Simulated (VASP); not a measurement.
Set up this calculation in VASP 6.6.1, as the native input.

```
Task                   : relaxation of cell and atoms
Functional             : PBE
Potentials or basis    : VASP PAW PBE potentials, release 64 (Sb, Bi_d, P)
Cutoff                 : 600 eV
k mesh                 : 6 × 4 × 2
Occupations            : gaussian, width 0.1 eV
Spin                   : no spin polarisation
Dipole correction      : no
Further INCAR settings : ALGO = Normal; EDIFF = 1e-06; IBRION = 2; EDIFFG = -0.04; NSW = 90; ISIF = 3
```

The structure of BiSbP2 lies in POSCAR:

```
BiSbP2
1.0
    3.2143211321      0.0000000000      0.0000000000
   -0.2912356288      6.4372099601      0.0000000000
   -1.4106701553     -2.8825929869     11.1831453958
Sb Bi P
2 2 4
Direct
    0.0133518360      0.2542123574      0.9994324464
    0.9866481640      0.7457876426      0.0005675536
    0.6904768896      0.7576467588      0.5089944007
    0.3095231104      0.2423532412      0.4910055993
    0.0979449495      0.8555534726      0.2336990646
    0.5898489390      0.6380883978      0.2638417147
    0.4101510610      0.3619116022      0.7361582853
    0.9020550505      0.1444465274      0.7663009354
```

One way to write it, as run:

INCAR

```
SYSTEM = BiSbP2
PREC = Accurate
ENCUT = 600
EDIFF = 1E-6
ISMEAR = 0
SIGMA = 0.1
LREAL = .FALSE.
LASPH = .TRUE.
NELM = 80
ALGO = Normal
ISIF = 3
LWAVE = .FALSE.
LCHARG = .FALSE.
GGA = PE
IBRION = 2
NSW = 90
EDIFFG = -0.04
```

KPOINTS

```
Automatic mesh
0
G
  6 4 2
  0 0 0
```

Potentials or basis: VASP PAW PBE potentials, release 64 (Sb, Bi_d, P).

Command:

```console
$ cat potpaw_PBE.64/Sb/POTCAR potpaw_PBE.64/Bi_d/POTCAR potpaw_PBE.64/P/POTCAR > POTCAR
$ mpirun -np 1 vasp_std > vasp.out
```

Results of the run:

| Item | Value |
| --- | --- |
| Relaxed volume | 29.53 Å³/atom |
| Relaxed cell | a = 3.219 Å, b = 6.549 Å, c = 11.583 Å, α = 104.31°, β = 93.04°, γ = 90.30° |
| Space group after relaxing (to 0.1 Å) | P-1 (No. 2) |
| Energy gained by relaxing | 9.3 meV/atom |
| Ionic steps | 24 |
| Pressure after relaxing | 0.0 GPa |
| Largest force after relaxing | 0.033 eV/Å |
| Band gap on the k mesh | zero (bands 30 and 31 overlap by 3.28 eV) |

Caveat: spin-orbit coupling is left out, which moves the levels of the heavy elements.

Wall time 40 min on 1 thread of Intel(R) Xeon(R) 6975P-C (Granite Rapids), with other jobs on the host, peak memory 0.61 GiB.
